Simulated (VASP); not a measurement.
Wanted: the native input for a VASP 6.6.1 run.

* Task: single point
* Functional: LDA
* Potentials or basis: VASP PAW LDA potentials, release 64 (Cr_pv, B)
* Cutoff: 520 eV
* k mesh: 16 × 16 × 14
* Occupations: gaussian, width 0.1 eV
* Spin: no spin polarisation
* Dipole correction: no
* Further INCAR settings: ALGO = Normal; EDIFF = 1e-06; NBANDS = 23

The structure of CrB lies in POSCAR:

```
CrB
1.0
    1.4344992536     -3.8588600026      0.0000000000
    1.4344992536      3.8588600026      0.0000000000
    0.0000000000      0.0000000000      2.8705373116
Cr B
2 2
Direct
    0.8542952135      0.1457047865      0.2500000000
    0.1457047865      0.8542952135      0.7500000000
    0.5649455200      0.4350544800      0.2500000000
    0.4350544800      0.5649455200      0.7500000000
```

The input as run:

INCAR

```
SYSTEM = CrB
PREC = Accurate
ENCUT = 520
EDIFF = 1E-6
ISMEAR = 0
SIGMA = 0.1
LREAL = .FALSE.
LASPH = .TRUE.
NELM = 80
ALGO = Normal
ISIF = 2
LWAVE = .FALSE.
LCHARG = .FALSE.
NBANDS = 23
```

KPOINTS

```
Automatic mesh
0
G
  16 16 14
  0 0 0
```

Potentials or basis: VASP PAW LDA potentials, release 64 (Cr_pv, B).

The run is started by

```console
$ cat potpaw_LDA.64/Cr_pv/POTCAR potpaw_LDA.64/B/POTCAR > POTCAR
$ mpirun -np 1 vasp_std > vasp.out
```

It gave:

```json
{"Pressure": "0.4 GPa", "Largest force": "0.024 eV/Å", "Band gap on the k mesh": "zero (bands 15 and 16 overlap by 2.24 eV)"}
```

Caveat: the run has no spin polarisation.

Wall time 8.2 min on 1 thread of Intel(R) Xeon(R) Processor (Emerald Rapids), on a shared host, peak memory 0.45 GiB.
